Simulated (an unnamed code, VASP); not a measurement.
# In3Se: VASP beside the unnamed code

```xyz
4
Lattice="4.5542 0.0000 0.0000 0.0000 4.5542 0.0000 0.0000 0.0000 4.9345" Properties=species:S:1:pos:R:3 pbc="T T T"
In    0.0000    2.2771    2.4673
In    2.2771    0.0000    2.4673
In    2.2771    2.2771    0.0000
Se    0.0000    0.0000    0.0000
```

Alike in both runs: task single point; functional PBEsol; dispersion D3(BJ); k mesh 10 × 10 × 10; occupations gaussian, width 0.15 eV; no spin polarisation.

```csv
,VASP,unnamed code
version,VASP 6.6.1,unnamed code
potentials or method,"VASP PAW PBE potentials, release 64 (In_d, Se)","scalar-relativistic, plane waves, PAW"
plane-wave cutoff (eV),520,420
valence electrons in the cell,45,55
```

|  | VASP | unnamed code | unnamed code less VASP |
| --- | --- | --- | --- |
| gap on the k mesh at the Fermi level (eV) | none | none | - |
| pressure (GPa) | -2.5 | -2.5 | 0.00 |
| traceless stress, the component that is largest in VASP (GPa) | -0.62 | -0.62 | -0.001 |

VASP's potentials were made for PBE, not for PBEsol, and the unnamed code warns of the same on its side. A gap of «none» marks a metal or a gap that the smearing closes. VASP's potentials hold 45 valence electrons a cell and the unnamed code's 55, so a difference there can come from the potentials and not from the codes.

Run times:

|  | VASP | unnamed code |
| --- | --- | --- |
| wall time | not given | 6.1 s |
| run on | 1 core | 2 threads |
| processor | virtual AMD Turin | Intel Xeon 6975P-C (Granite Rapids) |
| launch command | `mpirun -np 1 vasp_std > vasp.out` | `dft run input.yaml --threads 2 --pin off --max-ram 4096MiB --backend cpu --events-out ev --progress --plain --runs-dir out` |

Each time is that of a single run on a host shared with other jobs, which can slow it. A run may also have computed things that aren't shown. The unnamed code was a development build.
